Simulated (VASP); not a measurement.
A run of VASP 6.6.1 is set up as follows.

The input INCAR:

```
SYSTEM = TaGe3W2
PREC     = Accurate       ! precision mode
ENCUT    = 500            ! plane-wave cutoff, eV
EDIFF    = 1E-6           ! SCF threshold, eV
ISMEAR   = 0              ! smearing method
SIGMA    = 0.2            ! smearing width, eV
LREAL    = .False.        ! projectors in reciprocal space
LASPH    = .True.         ! aspherical terms in the spheres
NELM     = 120            ! most SCF steps
ALGO     = Normal         ! electronic algorithm
ISIF     = 2              ! what is computed and relaxed
LWAVE    = .False.        ! write WAVECAR
LCHARG   = .False.        ! write CHGCAR
GGA      = PE             ! functional
NBANDS   = 50             ! bands
GGA_COMPAT= .False.
```

File KPOINTS:

```
Automatic mesh
0
Gamma
  5 5 2
  0 0 0
```

File POSCAR:

```
TaGe3W2
1.0
    3.5297380978      0.0000000000      0.0000000000
    0.0000000000      3.5297380978      0.0000000000
    0.0000000000      0.0000000000      8.1000324408
Ta Ge W
1 3 2
Direct
    0.0000000000      0.0000000000      0.5935755587
    0.5000000000      0.0000000000      1.0033937567
    0.0000000000      0.5000000000      1.0033937567
    0.5000000000      0.5000000000      0.4025575401
    0.5000000000      0.5000000000      0.7464351230
    0.0000000000      0.0000000000      0.2506433049
```

Potentials or basis: VASP PAW PBE potentials, release 64 (Ta_pv, Ge_d, W_sv).

Command:

```console
$ cat potpaw_PBE.64/Ta_pv/POTCAR potpaw_PBE.64/Ge_d/POTCAR potpaw_PBE.64/W_sv/POTCAR > POTCAR
$ mpirun -np 1 vasp_std > vasp.out
```

(1) Estimate the largest force.

(2) Estimate the band gap on the k mesh.

(3) Estimate the pressure.

Results:

(1) 0.043 eV/Å.

(2) zero (an odd number of electrons rules out a gap without spin polarisation).

(3) 0.0 GPa.

Caveat: the k points lie up to 0.39 Å⁻¹ apart, too coarse for converged energies and pressures of a metal; spin-orbit coupling is left out, which moves the levels of the heavy elements; an odd number of electrons without spin polarisation forces a metal; a magnetic or distorted state may lie lower.

The PBE single point behind this (6 atoms in its input) took 37 s of wall time on one MPI rank of Intel Xeon 8481C. The host was shared with other jobs.
